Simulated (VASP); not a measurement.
## In2Te2O: single point with PBE

The system is In2Te2O.

```xyz
5
Lattice="4.5518 0.0000 0.0000 -2.2759 3.9420 0.0000 0.0000 0.0000 9.1890" Properties=species:S:1:pos:R:3 pbc="T T T"
In    0.0000    0.0000    7.2204
In    0.0000    0.0000    1.9687
Te    0.0000    2.6280    3.1837
Te    2.2759    1.3140    6.0053
O     0.0000    0.0000    0.0000
```

The cell was generated, and may not be a known phase.

```json
{
 "Program": "VASP 6.6.1",
 "Task": "single point",
 "Functional": "PBE",
 "Potentials or basis": "VASP PAW PBE potentials, release 64 (In_d, Te, O)",
 "Cutoff": "520 eV",
 "k mesh": "3 × 3 × 2",
 "Occupations": "gaussian, width 0.15 eV",
 "Spin": "no spin polarisation",
 "Dipole correction": "no",
 "Further INCAR settings": "ALGO = Normal; EDIFF = 1e-06; NBANDS = 30"
}
```

```yaml
Pressure: 0.2 GPa
Largest_force: 0.076 eV/Å
Band_gap_on_the_k_mesh: 0.59 eV
```

Forces on the atoms (eV/Å):
```
In   0.000  0.000 -0.076
In   0.000  0.000  0.076
Te   0.000  0.000 -0.050
Te   0.000  0.000  0.050
O    0.000  0.000  0.000
```

Stress tensor (GPa, compression positive):
```
-0.13  0.00  0.00
 0.00 -0.13  0.00
 0.00  0.00  0.99
```

Levels at points of the mesh, in eV from the valence-band top:
| k point | band 19 | band 20 | band 21 | band 22 | band 23 | band 24 | band 25 | band 26 |
| --- | --- | --- | --- | --- | --- | --- | --- | --- |
| (0.00, 0.00, 0.00) | -0.65 | -0.24 | 0.00 | 0.00 | 0.59 | 2.16 | 4.29 | 4.30 |
| (0.00, 0.00, 0.50) | -0.32 | -0.32 | -0.31 | -0.31 | 1.09 | 2.08 | 4.26 | 4.69 |

It took 100 s on 1 thread of Intel Xeon 8259CL, with other jobs on the host, peak memory 0.26 GiB.

Caveat: the k points lie up to 0.53 Å⁻¹ apart; semilocal functionals underestimate gaps, and a narrow one can read as zero; spin-orbit coupling is left out, which moves the levels of the heavy elements.
